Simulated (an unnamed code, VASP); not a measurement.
Two plane-wave programs on SiSn2Ge3

Contents of INCAR:

```
PREC = Accurate
ENCUT = 600
EDIFF = 1E-6
ISMEAR = 0
SIGMA = 0.1
LREAL = False
LASPH = True
NELM = 100
ALGO = Normal
ISIF = 3
LWAVE = False
LCHARG = False
GGA = PE
IBRION = 2
NSW = 90
EDIFFG = -0.04
```

File KPOINTS:

```
Automatic mesh
0
Gamma
  3 3 4
```

The input POSCAR:

```
SiSn2Ge3
1.0
    5.8221384300      0.0000000000      0.0000000000
   -2.9110692100      5.0421197800      0.0000000000
    0.0000000000      0.0000000000      4.0892927600
Si Sn Ge
1 2 3
Direct
    0.0000000000      0.0000000000      0.8888130200
    0.6666666700      0.3333333300      0.9631379800
    0.3333333300      0.6666666700      0.9631379800
    0.5000000000      0.5000000000      0.4595159900
    0.5000000000      0.0000000000      0.4595159900
    0.0000000000      0.5000000000      0.4595159900
```

Input for the unnamed code:

```yaml
crystal:
  lattice:
    - [5.82213843, 0.0, 0.0]
    - [-2.91106921, 5.04211978, 0.0]
    - [0.0, 0.0, 4.08929276]
  atoms:
    - { symbol: Si, position: [0.0, 0.0, 0.88881302] }
    - { symbol: Sn, position: [0.66666667, 0.33333333, 0.96313798] }
    - { symbol: Sn, position: [0.33333333, 0.66666667, 0.96313798] }
    - { symbol: Ge, position: [0.5, 0.5, 0.45951599] }
    - { symbol: Ge, position: [0.5, 0.0, 0.45951599] }
    - { symbol: Ge, position: [0.0, 0.5, 0.45951599] }
basis:
  ecutwfc: 420
kpoints:
  mp_grid: { grid: [3, 3, 4] }
hamiltonian:
  xc: pbe
scf:
  occupations: { method: gaussian, width: 0.1 }
  lower_state_search: "off"
output:
  forces: true
  stress: true
  eigenvalues: true
relax:
  adjacent_minimum: "off"
  f_tol: 0.04
  max_steps: 70
  cell: { stress_tol: 0.4 }
```

Change from the starting cell: species swapped into the ErCo3Ge2 type (P6mm, No. 183).

Alike in both runs: task relaxation of cell and atoms; functional PBE; k mesh 3 × 3 × 4; occupations gaussian, width 0.1 eV; no spin polarisation.

```csv
,VASP,unnamed code
version,VASP 6.6.1,unnamed code
potentials or method,"VASP PAW PBE potentials, release 64 (Si, Sn_d, Ge_d), cutoff 600 eV","scalar-relativistic, plane waves, PAW"
valence electrons in the cell,74,74
```

```tsv
	VASP	unnamed code	unnamed code less VASP
gap on the k mesh at the Fermi level, each at its own relaxed structure (eV)	none	none	-
relaxed volume (Å³/atom)	25.20	24.74	-0.456
relaxed cell length with the largest relative difference (Å)	5.949	5.730	-0.2193
```

A gap of «none» marks a metal or a gap that the smearing closes.

The k mesh is coarse, so the values compare programs but aren't converged. Noted on VASP's run: the volume moved by over 15 %.

Time and hardware:

|  | unnamed code | VASP |
| --- | --- | --- |
| wall time | 234 s | not given |
| run on | 1 thread | 1 core |
| processor | Intel Xeon at 2.5 GHz (Skylake/Cascade Lake) | Intel Xeon 6975P-C (Granite Rapids) |
| launch command | `dft run input.yaml --threads 1 --pin off --max-ram 2560MiB --backend cpu --events-out ev --progress --plain --runs-dir out` | `mpirun -np 1 vasp_std > vasp.out` |

Each run was timed once on a shared host, so it is rough. The unnamed code's time covers its whole relaxation, of 22 steps. The unnamed code was a development build.
